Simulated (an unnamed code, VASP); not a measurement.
**Two plane-wave programs on Tl2Zn**

```
CELL_PARAMETERS angstrom
3.38683 0.00000 0.00000
-1.69342 2.93308 0.00000
0.00000 0.00000 8.90537
ATOMIC_POSITIONS crystal
Zn 0.00000 0.00000 0.00000
Tl 0.00000 0.00000 0.32061
Tl 0.00000 0.00000 0.67939
```

Alike in both runs: functional PBE; k mesh 6 × 6 × 3; occupations gaussian, width 0.2 eV; no spin polarisation.

The unnamed code relaxed the structure, and its values are those at the end. VASP's run is a single point on that final structure, the one shown.

|  | VASP | unnamed code |
| --- | --- | --- |
| version | VASP 6.6.1 | unnamed code |
| potentials or method | VASP PAW PBE potentials, release 64 (Zn, Tl_d) | scalar-relativistic, plane waves, PAW |
| plane-wave cutoff (eV) | 500 | 420 |
| valence electrons in the cell | 38 | 38 |

The unnamed code gave:

```
gap on the k mesh at the Fermi level (eV) : none
pressure (GPa)                            : -0.2
rms of the force components (eV/Å)        : 0.002
```

Estimate VASP's values.

gap on the k mesh at the Fermi level (eV): none; pressure (GPa): -0.2; rms of the force components (eV/Å): 0.004.

A gap of «none» marks a metal or a gap that the smearing closes. The functional is the same, so the differences come from potentials, cutoffs and numerics.

Spin-orbit coupling is off throughout.

Run times:

|  | unnamed code | VASP |
| --- | --- | --- |
| wall time | 6.2 s | not given |
| run on | 1 thread | 1 core |
| processor | Intel Xeon 6975P-C (Granite Rapids) | Intel Xeon Platinum 8375C (Ice Lake) |
| launch command | `dft run input.yaml --threads 1 --pin off --max-ram 2560MiB --backend cpu --events-out ev --progress --plain --runs-dir out` | `mpirun -np 1 vasp_std > vasp.out` |

Each run was timed once on a shared host, so it is rough. The unnamed code's time covers its whole relaxation, of 6 steps. The unnamed code was a development build.
